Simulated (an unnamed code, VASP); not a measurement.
**CsCl in VASP and in the unnamed code**

The input INCAR:

```
PREC = Accurate
ENCUT = 400
EDIFF = 1E-8
ISMEAR = -1
SIGMA = 0.02
LREAL = F
LASPH = T
NELM = 120
ALGO = Normal
ISIF = 2
LWAVE = F
LCHARG = F
LEFG = T
NBANDS = 15
GGA_COMPAT = F
```

Contents of KPOINTS:

```
regular mesh
0
Gamma
  6 6 6
```

File POSCAR:

```
CsCl
1.0
    0.0702000000      3.5451000000      3.5451000000
    3.5451000000      0.0702000000      3.5451000000
    3.5451000000      3.5451000000      0.0702000000
Cs Cl
1 1
Direct
    0.0000000000      0.0000000000      0.0000000000
    0.5000000000      0.5000000000      0.5000000000
```

Input for the unnamed code:

```yaml
crystal:
  lattice:
    - [0.0702, 3.5451, 3.5451]
    - [3.5451, 0.0702, 3.5451]
    - [3.5451, 3.5451, 0.0702]
  atoms:
    - { symbol: Cs, position: [0.0, 0.0, 0.0] }
    - { symbol: Cl, position: [0.5, 0.5, 0.5] }
kpoints:
  mp_grid: { grid: [6, 6, 6] }
scf:
  occupations: { method: fermi_dirac, width: 0.02 }
hamiltonian:
  xc: lda
  pseudopotentials: { kind: paw }
output:
  forces: true
  stress: true
  eigenvalues: true
  efg: { contact_densities: true }
  write_density: true
  write_potential: true
  elf: true
  volumetric_format: npy
```

Change from the starting cell: equal xy, yz and zx shear strains of +2 %, PAW files.

Alike in both runs: task electric field gradients; functional LDA; k mesh 6 × 6 × 6; occupations fermi-dirac, width 0.02 eV; no spin polarisation.

|  | VASP | unnamed code |
| --- | --- | --- |
| version | VASP 6.6.1 | unnamed code |
| potentials or method | VASP PAW LDA potentials, release 64 (Cs_sv, Cl) | PAW with the unnamed code's default frozen-core files, scalar-relativistic |
| plane-wave cutoff (eV) | 400 | 420 |
| valence electrons in the cell | 16 | 16 |

|  | VASP | unnamed code | unnamed code less VASP |
| --- | --- | --- | --- |
| gap on the k mesh at the Fermi level (eV) | 4.47 | 4.47 | -0.002 |
| pressure (GPa) | -1.7 | -1.7 | -0.02 |
| traceless stress, the component that is largest in VASP (GPa) | -0.10 | -0.10 | 0.000 |
| size of Vzz on the site where it differs most (V/Å²) | 9.4 | 9.7 | +0.31 |

LDA's correlation is that of Perdew and Zunger in VASP and of Perdew and Wang (1992) in the unnamed code.

Neither program's run includes spin-orbit coupling.

Cost of the runs:

|  | VASP | unnamed code |
| --- | --- | --- |
| wall time | not given | 4 s |
| run on | 1 core | 1 thread |
| processor | Intel Xeon 8259CL | Arm Neoverse V2 |
| launch command | `mpirun -np 1 vasp_std > vasp.out` | `dft run input.yaml --threads 1 --pin off --max-ram 3072MiB --backend cpu --events-out ev --progress --plain --runs-dir out` |

Each time is that of a single run on a shared host, so it is rough. A run may also have computed things that aren't shown. The unnamed code was a development build.
